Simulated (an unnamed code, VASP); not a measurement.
Two plane-wave programs on P

POSCAR

```
P
1.0
    3.2837277200      0.0000000000      0.0000000000
    0.0000000000     34.8570309900      0.0000000000
    0.0000000000      0.0000000000      4.8636889455
P
4
Direct
    0.0000000000      0.9702614300      0.5921507200
    0.0000000000      0.0297385700      0.4078492800
    0.5000000000      0.0297385700      0.0921507200
    0.5000000000      0.9702614300      0.9078492800
```

INCAR.step1

```
SYSTEM = P
  PREC = Accurate
  ENCUT = 520
  ISMEAR = 0
  SIGMA = 0.05
  LREAL = .False.
  LASPH = .True.
  NELM = 100
  NBANDS = 18
  GGA = PE
  ALGO = Normal
  EDIFF = 1E-4
  LWAVE = .True.
  LCHARG = .False.
```

File INCAR.step2:

```
SYSTEM = P
  PREC = Accurate
  ENCUT = 520
  EDIFF = 1E-6
  ISMEAR = 0
  SIGMA = 0.05
  LREAL = .False.
  LASPH = .True.
  NELM = 100
  ALGO = Normal
  ISIF = 2
  LWAVE = .False.
  LCHARG = .False.
  METAGGA = R2SCAN
  LMIXTAU = .True.
  NBANDS = 18
  ISTART = 1
```

Contents of KPOINTS:

```
regular mesh
0
Gamma
  8 1 6
  0 0 0
```

Input for the unnamed code:

```yaml
crystal:
  lattice:
    - [3.28372772, 0.0, 0.0]
    - [0.0, 34.85703099, 0.0]
    - [0.0, 0.0, 4.8636889455]
  atoms:
    - { symbol: P, position: [0.0, 0.97026143, 0.59215072] }
    - { symbol: P, position: [0.0, 0.02973857, 0.40784928] }
    - { symbol: P, position: [0.5, 0.02973857, 0.09215072] }
    - { symbol: P, position: [0.5, 0.97026143, 0.90784928] }
basis:
  ecutwfc: 500
kpoints:
  mp_grid: { grid: [8, 1, 6] }
hamiltonian:
  xc: r2scan
scf:
  occupations: { method: gaussian, width: 0.05 }
output:
  forces: true
  stress: true
  eigenvalues: true
```

Change from the starting cell: strain +0.000 along x and y, +0.050 along z, atoms carried along.

Alike in both runs: task single point; functional r2SCAN; k mesh 8 × 1 × 6; occupations gaussian, width 0.05 eV; no spin polarisation.

```csv
,VASP,unnamed code
version,VASP 6.6.1,unnamed code
potentials or method,"VASP PAW PBE potentials, release 64 (P)","scalar-relativistic, plane waves, PAW"
plane-wave cutoff (eV),520,500
valence electrons in the cell,20,20
```

|  | VASP | unnamed code | unnamed code less VASP |
| --- | --- | --- | --- |
| gap on the k mesh at the Fermi level (eV) | 1.44 | 1.41 | -0.030 |
| least direct gap on the mesh (eV) | 1.44 | 1.41 | -0.030 |
| rms of the force components (eV/Å) | 0.406 | 0.364 | -0.0419 |

VASP's potentials were made for PBE, not for r2SCAN. Atom by atom the forces differ by 0.050 eV/Å (rms over components).

How long it took:

|  | unnamed code | VASP |
| --- | --- | --- |
| wall time | 64 s | not given |
| run on | 1 thread | 1 core |
| processor | Intel Xeon at 2.5 GHz (Skylake/Cascade Lake) | Intel Xeon 6975P-C (Granite Rapids) |
| launch command | `dft run input.yaml --threads 1 --pin off --max-ram 2560MiB --backend cpu --events-out ev --progress --plain --runs-dir out` | `mpirun -np 1 vasp_std > vasp.out` |

Each run was timed once on a shared host, so it is rough. A time includes anything else that the run computed. The unnamed code was a development build. These times show the scale of the cost.
